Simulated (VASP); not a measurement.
# Br (Fm-3m) in VASP: notebook

The runs below take Br through relaxation of cell and atoms, single point, with PBE.

All numbers are computed with VASP 6.6.1; they aren't measurements. Logs are shortened: lines on timing, memory, paths and dates and some standing lists are left out, and cuts for length are marked.

## (1) The cell of the first run

It takes space group Fm-3m (No. 225, cubic). Conventional cell: a = 3.502 Å, b = 3.502 Å, c = 3.502 Å, α = 90.00°, β = 90.00°, γ = 90.00°. Br (site symmetry m-3m) has 12 Br at 2.48 Å within 3.3 Å.

## (2) Relaxation of cell and atoms, PBE, target pressure 230 GPa, at which the enthalpy is minimised

INCAR reads:

```
  PREC = Accurate
  ENCUT = 500
  EDIFF = 1E-7
  ISMEAR = -1
  SIGMA = 0.05
  LREAL = F
  LASPH = T
  NELM = 120
  ALGO = Normal
  ISIF = 3
  LWAVE = F
  LCHARG = F
  GGA = PE
  IBRION = 2
  NSW = 32
  EDIFFG = -0.005
  PSTRESS = 2300.0
  GGA_COMPAT = F
  NELMIN = 4
```

KPOINTS reads:

```
Automatic mesh
0
Gamma
  19 19 19
```

POSCAR reads:

```
Br
1.0
    0.0000000000      1.7509323682      1.7509323682
    1.7509323682      0.0000000000      1.7509323682
    1.7509323682      1.7509323682      0.0000000000
Br
1
Direct
    0.0000000000      0.0000000000      0.0000000000
```

Potentials or basis: VASP PAW PBE potentials, release 64 (Br).

Started as:

```sh
$ cat potpaw_PBE.64/Br/POTCAR > POTCAR
$ mpirun -np 1 vasp_std > vasp.out
```

OUTCAR:

```text
PREC = Accurate
   ENCUT = 500
   EDIFF = 1E-7
   ISMEAR = -1
   LREAL = F
   LASPH = T
   NELM = 120
   ISIF = 3
   GGA = PE
   IBRION = 2
   NSW = 32
   EDIFFG = -0.005
   PSTRESS = 2300.0
   NELMIN = 4

 ion  position               nearest neighbor table
   1  0.000  0.000  0.000-

  LATTYP: Found a face centered cubic cell.
 ALAT       =     3.5018647364

  Lattice vectors:

 A1 = (   0.0000000000,   1.7509323682,   1.7509323682)
 A2 = (   1.7509323682,   0.0000000000,   1.7509323682)
 A3 = (   1.7509323682,   1.7509323682,   0.0000000000)

Analysis of symmetry for initial positions (statically):
=====================================================================
 Subroutine PRICEL returns:
 Original cell was already a primitive cell.

 Routine SETGRP: Setting up the symmetry group for a
 face centered cubic supercell.

 Subroutine GETGRP returns: Found 48 space group operations
 (whereof 48 operations were pure point group operations)
 out of a pool of 48 trial point group operations.

The static configuration has the point symmetry O_h .

Analysis of symmetry for dynamics (positions and initial velocities):
=====================================================================
 Subroutine PRICEL returns:
 Original cell was already a primitive cell.

 Routine SETGRP: Setting up the symmetry group for a
 face centered cubic supercell.

 Subroutine GETGRP returns: Found 48 space group operations
 (whereof 48 operations were pure point group operations)
 out of a pool of 48 trial point group operations.

The dynamic configuration has the point symmetry O_h .

 Subroutine INISYM returns: Found 48 space group operations
 (whereof 48 operations are pure point group operations),
 and found     1 'primitive' translations

----------------------------------------------------------------------------------------

                                     Primitive cell

  volume of cell :      10.7359

  direct lattice vectors                    reciprocal lattice vectors
     0.000000000  1.750932368  1.750932368    -0.285562143  0.285562143  0.285562143
     1.750932368  0.000000000  1.750932368     0.285562143 -0.285562143  0.285562143
     1.750932368  1.750932368  0.000000000     0.285562143  0.285562143 -0.285562143

  length of vectors
[... 89 lines left out ...]
   TEBEG  =    0.0;   TEEND  =   0.0 temperature during run
   PSTRESS= 2300.0 pullay stress
   NELECT =       7.0000    total number of electrons
   NUPDOWN=      -1.0000    fix difference up-down
   EMIN   =  10.00;   EMAX   =-10.00  energy-range for DOS
   EFERMI =   0.00;   METHOD = LEGACY
   ISMEAR =    -1;   SIGMA  =   0.05  broadening in eV -4-tet -1-fermi 0-gaus
   EFERMI_NEDOS =   21; number of points for ismear=-14 and -15
   IALGO  =     38    algorithm
   IMIX   =      4    mixing-type and parameters
     AMIX     =   0.40;   BMIX     =  1.00
     AMIX_MAG =   1.60;   BMIX_MAG =  1.00
  volume/ion in A,a.u.               =      10.74        72.45
  Fermi-wavevector in a.u.,A,eV,Ry     =   1.419585  2.682627 27.418763  2.015222
  Thomas-Fermi vector in A             =   2.540590
   LORBIT       =      0    0 simple, 1 ext, 2 COOP (PROOUT), +10 PAW based schemes
   GGA     = PE    functional components
   LHFCALC =     F    Hartree Fock is set to
   AEXX    =    0.0000 exact exchange contribution
   IVDW    =     0    specifies the selected vdW correction
   LEPSILON=     F    determine dielectric tensor
   LRPA    =     F    only Hartree local field effects (RPA)
 conjugate gradient relaxation of ions
 non-spin polarized calculation
  energy-cutoff  :      500.00
  volume of cell :       10.74
 maximum number of plane-waves:       290
 NGX is ok and might be reduce to    18

--------------------------------------- Ionic step        1  -------------------------------------------

 number of electron       6.9999999 magnetization

 Free energy of the ion-electron system (eV)
  ---------------------------------------------------
  ext. energy  EPLUGINS =         0.00000000
  ---------------------------------------------------
  free energy    TOTEN  =         3.84594119 eV

  energy without entropy =        3.84911587  energy(sigma->0) =        3.84752853

------------------------ aborting loop because EDIFF is reached ----------------------------------------

  FORCE on cell =-STRESS in cart. coord.  units (eV):
  Direction    XX          YY          ZZ          XY          YZ          ZX
  --------------------------------------------------------------------------------------
  -------------------------------------------------------------------------------------
  Total       15.4577880     15.4577880     15.4577880     -0.0000000     -0.0000000     -0.0000000
  in kB     2306.8524575   2306.8524575   2306.8524575     -0.0000000     -0.0000000     -0.0000000
  external PRESSURE =       6.8524575 kB  Pullay stress =    2300.0000000 kB
[... 61 lines left out ...]
--------------------------------------- Ionic step        3  -------------------------------------------

 number of electron       6.9999999 magnetization

 Free energy of the ion-electron system (eV)
  ---------------------------------------------------
  ext. energy  EPLUGINS =         0.00000000
  ---------------------------------------------------
  free energy    TOTEN  =         3.83253941 eV

  energy without entropy =        3.83571643  energy(sigma->0) =        3.83412792

 E-fermi :  16.2950     XC(G=0): -13.9121

 val. band max:       16.2927790213   @ k =   0.2632   0.1579   0.0000
 cond. band min:      16.3022539552   @ k =   0.4737   0.1579   0.0526
 fundamental gap:      0.0094749339
 Fermi energy:        16.2949585371

 k-point     1 :       0.0000    0.0000    0.0000
  band No.  band energies     occupation
      1      -9.9790      2.00000
      2      20.6790      0.00000
      3      20.6790      0.00000
      4      20.6790      0.00000
      5      28.5012      0.00000
      6      28.5012      0.00000
      7      28.5012      0.00000
[... 221 lines left out ...]
 k-point    24 :      -0.2632    0.0526    0.0000
  band No.  band energies     occupation
      1      -7.1307      2.00000
      2       9.0379      2.00000
      3      17.2909      0.00000
      4      19.2345      0.00000
      5      27.1704      0.00000
      6      28.6332      0.00000
      7      29.0362      0.00000

 [... further k-points ...]

------------------------ aborting loop because EDIFF is reached ----------------------------------------

  FORCE on cell =-STRESS in cart. coord.  units (eV):
  Direction    XX          YY          ZZ          XY          YZ          ZX
  --------------------------------------------------------------------------------------
  -------------------------------------------------------------------------------------
  Total       15.4259680     15.4259680     15.4259680     -0.0000000     -0.0000000     -0.0000000
  in kB     2300.1065360   2300.1065360   2300.1065360     -0.0000000     -0.0000000     -0.0000000
  external PRESSURE =       0.1065360 kB  Pullay stress =    2300.0000000 kB
[... 20 lines left out ...]
  energy  without entropy=        3.8357164301  energy(sigma->0) =        3.83412792

  enthalpy is  TOTEN    =        19.2577928998 eV   P V=       15.4252534873

 reached required accuracy - stopping structural energy minimisation
```

OSZICAR:

```text
N       E                     dE             d eps       ncg     rms          rms(c)
DAV:   1     0.206810440707E+02    0.20681E+02   -0.36559E+03  3213   0.826E+02
DAV:   2     0.397847967515E+01   -0.16703E+02   -0.15911E+02  4480   0.110E+02
DAV:   3     0.381894936346E+01   -0.15953E+00   -0.15923E+00  3731   0.120E+01
[... 20 lines left out ...]
DAV:   2     0.383239479494E+01    0.39189E-03   -0.34240E-04  3472   0.189E-01    0.168E-01
DAV:   3     0.383254042216E+01    0.14563E-03   -0.35970E-04  3143   0.153E-01    0.130E-01
DAV:   4     0.383253909739E+01   -0.13248E-05   -0.51338E-06  3696   0.243E-02    0.716E-02
DAV:   5     0.383253934782E+01    0.25044E-06   -0.97626E-07  3416   0.987E-03    0.335E-03
DAV:   6     0.383253941245E+01    0.64629E-07   -0.22597E-09  1974   0.681E-04
   3 F= 0.19257793E+02 E0= 0.19259381E+02  d E =-.192187E-04
```

Run time: 30 s. Hardware: 1 thread of Intel Xeon 8481C, shared host; peak memory 0.13 GiB.

What came out:

* Free energy: 3.8325 eV
* Relaxed volume: 10.75 Å³/atom
* Relaxed cell: a = 2.477 Å, b = 2.477 Å, c = 2.477 Å, α = 60.00°, β = 60.00°, γ = 60.00°
* Space group after relaxing (to 0.1 Å): Fm-3m (No. 225)
* Energy change on relaxing (the run minimises the enthalpy): -13.4 meV/atom
* Ionic steps: 3
* Pressure after relaxing: 230.0 GPa
* Band gap on the k mesh: zero (an odd number of electrons rules out a gap without spin polarisation)

The path:
| step | energy change (eV) | largest force (eV/Å) | pressure (GPa) | volume (Å³) |
| --- | --- | --- | --- | --- |
| 1 | 0.0000 | 0.0000 | 230.69 | 10.74 |
| 2 | -0.1018 | 0.0000 | 225.56 | 10.81 |
| 3 | -0.0134 | 0.0000 | 230.01 | 10.75 |

Final structure:
```
Br
1.0
     0.00000    1.75144    1.75144
     1.75144    0.00000    1.75144
     1.75144    1.75144    0.00000
Br
1
Direct
  0.00000 0.00000 0.00000
```

Levels at points of the mesh, in eV from the Fermi level:
| k point | band 2 | band 3 | band 4 | band 5 | band 6 | band 7 |
| --- | --- | --- | --- | --- | --- | --- |
| (0.00, 0.00, 0.00) | 4.38 | 4.38 | 4.38 | 12.21 | 12.21 | 12.21 |

Caveat: the cell is relaxed towards a set pressure, so the run minimises the enthalpy, not the energy; an odd number of electrons without spin polarisation forces a metal; a magnetic or distorted state may lie lower.

## (3) Single point, PBE (10.78 Å³/atom)

This run uses another cell than the first one, of 10.78 Å³/atom.

INCAR reads:

```
SYSTEM = Br
PREC = Accurate ; ENCUT = 500
EDIFF = 1E-6 ; ISMEAR = -1
SIGMA = 0.05 ; LREAL = .FALSE.
LASPH = .TRUE. ; NELM = 120
ALGO = Normal ; ISIF = 2
LWAVE = .FALSE. ; LCHARG = .FALSE.
GGA = PE ; NBANDS = 10
GGA_COMPAT = .FALSE.
```

KPOINTS reads:

```
Automatic mesh
0
G
  19 19 19
  0 0 0
```

POSCAR reads:

```
Br
1.0
    0.0000000000      1.7534425299      1.7534425299
    1.7534425299      0.0000000000      1.7534425299
    1.7534425299      1.7534425299      0.0000000000
Br
1
Direct
    0.0000000000      0.0000000000      0.0000000000
```

Potentials or basis: VASP PAW PBE potentials, release 64 (Br).

Started as:

```sh
$ cat potpaw_PBE.64/Br/POTCAR > POTCAR
$ mpirun -np 1 vasp_std > vasp.out
```

It took 15 s on 1 thread of Intel Xeon 8481C, shared host; peak memory 0.14 GiB.

The run converged. Its results:

```yaml
Free_energy: 3.7798 eV
Pressure: 227.3 GPa
Band_gap_on_the_k_mesh: zero (an odd number of electrons rules out a gap without spin polarisation)
```

Levels at points of the mesh, in eV from the Fermi level:
```csv
k point,band 1,band 2,band 3,band 4,band 5,band 6,band 7,band 8
"(0.00, 0.00, 0.00)",-26.21,4.36,4.36,4.36,12.21,12.21,12.21,16.08
```

Caveat: the cell stands under pressure; an odd number of electrons without spin polarisation forces a metal; a magnetic or distorted state may lie lower.

## (4) Single point, PBE

INCAR reads:

```
PREC = Accurate
ENCUT = 500
EDIFF = 1E-6
ISMEAR = -1
SIGMA = 0.05
LREAL = False
LASPH = True
NELM = 120
ALGO = Normal
ISIF = 2
LWAVE = False
LCHARG = True
GGA = PE
LELF = True
LVHAR = True
NBANDS = 10
GGA_COMPAT = False
```

KPOINTS reads:

```
regular mesh
0
Gamma
  19 19 19
```

POSCAR reads:

```
Br
1.0
    0.0000000000      1.7504989020      1.7504989020
    1.7504989020      0.0000000000      1.7504989020
    1.7504989020      1.7504989020      0.0000000000
Br
1
Direct
    0.0000000000      0.0000000000      0.0000000000
```

Started as:

```sh
$ cat potpaw_PBE.64/Br/POTCAR > POTCAR
$ mpirun -np 1 vasp_std > vasp.out
```

Run time: 16 s. Hardware: 1 thread of Intel Xeon 8481C, shared host; peak memory 0.13 GiB.

It converged, with:

| Quantity | Value |
| --- | --- |
| Free energy | 3.8574 eV |
| Pressure | 231.3 GPa |
| Band gap on the k mesh | zero (an odd number of electrons rules out a gap without spin polarisation) |

Levels at points of the mesh, in eV from the Fermi level:
```csv
k point,band 1,band 2,band 3,band 4,band 5,band 6,band 7,band 8,band 9
"(0.00, 0.00, 0.00)",-26.31,4.40,4.40,4.40,12.21,12.21,12.21,16.06,19.12
```

Caveat: the cell stands under pressure; an odd number of electrons without spin polarisation forces a metal; a magnetic or distorted state may lie lower.

## (5) The runs side by side

```tsv
task	cell	gap on the mesh (eV)	pressure (GPa)
relaxation of cell and atoms	relaxed to 230 GPa from a = 2.476 Å, angles 60.0°, 1 atom	none	230.0
single point	a = 2.480 Å, angles 60.0°, 1 atom	none	227.3
single point	a = 2.476 Å, angles 60.0°, 1 atom	none	231.3
```

Alike in all rows: level PBE; potentials or basis VASP PAW PBE potentials, release 64 (Br); no spin polarisation; k mesh 19 × 19 × 19; cutoff (eV) 500; smearing fermi-dirac 0.05 eV.

Caveats: an odd number of electrons without spin polarisation forces a metal; a magnetic or distorted state may lie lower; the cell stands under pressure (at least some runs); the cell is relaxed towards a set pressure, so the run minimises the enthalpy, not the energy (at least some runs).

Total energies depend on the potentials used, so only differences within one code and one set of settings carry meaning.
